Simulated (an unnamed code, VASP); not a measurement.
This is a calculation of Cu2O for the unnamed code.

Contents of input.yaml:

```yaml
crystal:
  lattice:
    - [4.3435506235, 0.0, 0.0]
    - [0.0, 4.3435506235, 0.0]
    - [0.0, 0.0, 4.3435506235]
  atoms:
    - { symbol: Cu, position: [0.75, 0.25, 0.75] }
    - { symbol: Cu, position: [0.75, 0.75, 0.25] }
    - { symbol: Cu, position: [0.25, 0.75, 0.75] }
    - { symbol: Cu, position: [0.25, 0.25, 0.25] }
    - { symbol: O, position: [0.5, 0.5, 0.5] }
    - { symbol: O, position: [0.0, 0.0, 0.0] }
hamiltonian:
  xc: r2scan
  pseudopotentials: { kind: paw }
  dispersion: rvv10
kpoints:
  mp_grid: { grid: [6, 6, 6] }
scf:
  occupations: { method: fermi_dirac, width: 0.05 }
output:
  forces: true
  stress: true
  eigenvalues: true
```

Potentials or basis: unnamed-code PAW.

Command:

```sh
$ dft run input.yaml --threads 2 --pin off --max-ram 5120MiB --backend cpu --events-out ev --progress --plain --runs-dir out
```

Set up the same calculation for VASP 6.6.1. Potentials there: VASP PAW PBE potentials, release 64 (Cu, O).

As run (the cutoff follows the program's own potentials):

Contents of POSCAR:

```
Cu2O
1.0
    4.3435506235      0.0000000000      0.0000000000
    0.0000000000      4.3435506235      0.0000000000
    0.0000000000      0.0000000000      4.3435506235
Cu O
4 2
Direct
    0.7500000000      0.2500000000      0.7500000000
    0.7500000000      0.7500000000      0.2500000000
    0.2500000000      0.7500000000      0.7500000000
    0.2500000000      0.2500000000      0.2500000000
    0.5000000000      0.5000000000      0.5000000000
    0.0000000000      0.0000000000      0.0000000000
```

INCAR.step1

```
SYSTEM = Cu2O
PREC = Accurate ; ENCUT = 660
ISMEAR = -1 ; SIGMA = 0.05
LREAL = .FALSE. ; LASPH = .TRUE.
NELM = 120 ; NBANDS = 37
GGA = PE ; ALGO = Normal
EDIFF = 1E-5 ; LWAVE = .TRUE.
LCHARG = .FALSE. ; GGA_COMPAT = .FALSE.
```

The input INCAR.step2:

```
SYSTEM = Cu2O
PREC = Accurate ; ENCUT = 660
EDIFF = 1E-6 ; ISMEAR = -1
SIGMA = 0.05 ; LREAL = .FALSE.
LASPH = .TRUE. ; NELM = 120
ALGO = Normal ; ISIF = 2
LWAVE = .FALSE. ; LCHARG = .TRUE.
METAGGA = R2SCAN ; LMIXTAU = .TRUE.
LUSE_VDW = .TRUE. ; IVDW_NL = 2
BPARAM = 11.95 ; CPARAM = 0.0093
LELF = .TRUE. ; LVHAR = .TRUE.
NBANDS = 37 ; ISTART = 1
GGA_COMPAT = .FALSE.
```

The input KPOINTS:

```
Automatic mesh
0
G
  6 6 6
  0 0 0
```

Potentials or basis: VASP PAW PBE potentials, release 64 (Cu, O).

Launch:

```console
$ cat potpaw_PBE.64/Cu/POTCAR potpaw_PBE.64/O/POTCAR > POTCAR
$ cp INCAR.step1 INCAR
$ mpirun -np 1 vasp_std > vasp.out
$ cp INCAR.step2 INCAR
$ mpirun -np 1 vasp_std > vasp.out
```

Both were run:

|  | VASP | unnamed code | unnamed code less VASP |
| --- | --- | --- | --- |
| gap on the k mesh at the Fermi level (eV) | 0.63 | 0.63 | +0.005 |
| least direct gap on the mesh (eV) | 0.63 | 0.63 | +0.005 |
| pressure (GPa) | -8.0 | -8.8 | -0.73 |

VASP's potentials were made for PBE, not for r2SCAN. VASP's potentials hold 56 valence electrons a cell and the unnamed code's 88, so a difference there can come from the potentials and not from the codes.

Time and hardware:

|  | unnamed code | VASP |
| --- | --- | --- |
| wall time | 7.8 s | not given |
| run on | 2 threads | 1 core |
| processor | Arm Neoverse V1 | AMD EPYC 7R13 |
| launch command | `dft run input.yaml --threads 2 --pin off --max-ram 5120MiB --backend cpu --events-out ev --progress --plain --runs-dir out` | `mpirun -np 1 vasp_std > vasp.out` |

Each run was timed once on a host shared with other jobs, which can slow it. A run may also have computed things that aren't shown. The unnamed code was a development build.
